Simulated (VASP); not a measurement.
A run of VASP 6.6.1:

INCAR

```
SYSTEM = Al3Au
PREC = Accurate ; ENCUT = 600
EDIFF = 1E-6 ; ISMEAR = -1
SIGMA = 0.05 ; LREAL = .False.
LASPH = .True. ; NELM = 100
ALGO = Fast ; ISIF = 3
LWAVE = .False. ; LCHARG = .False.
GGA = PS ; IBRION = 2
NSW = 60 ; EDIFFG = -0.01
PSTRESS = 20.0
```

File KPOINTS:

```
regular mesh
0
Gamma
  9 9 9
  0 0 0
```

Contents of POSCAR:

```
Al3Au
1.0
   -2.0253330000      2.0253330000      4.0566000000
    2.0253330000     -2.0253330000      4.0566000000
    2.0253330000      2.0253330000     -4.0566000000
Au Al
1 3
Direct
    0.0000000000      0.0000000000      0.0000000000
    0.5000000000      0.5000000000      0.0000000000
    0.2500000000      0.7500000000      0.5000000000
    0.7500000000      0.2500000000      0.5000000000
```

Potentials or basis: VASP PAW PBE potentials, release 64 (Au, Al).

Launch:

```console
$ cat potpaw_PBE.64/Au/POTCAR potpaw_PBE.64/Al/POTCAR > POTCAR
$ mpirun -np 1 vasp_std > vasp.out
```

Hardware: 1 thread of Intel(R) Xeon(R) 6975P-C (Granite Rapids), on a shared host.

**Question.** Estimate the wall time of this run.

**Answer.** It took 3.1 min on 1 thread of Intel(R) Xeon(R) 6975P-C (Granite Rapids), on a shared host, peak memory 0.3 GiB. Counts: scf iterations 51, k points 75, ion steps 7.
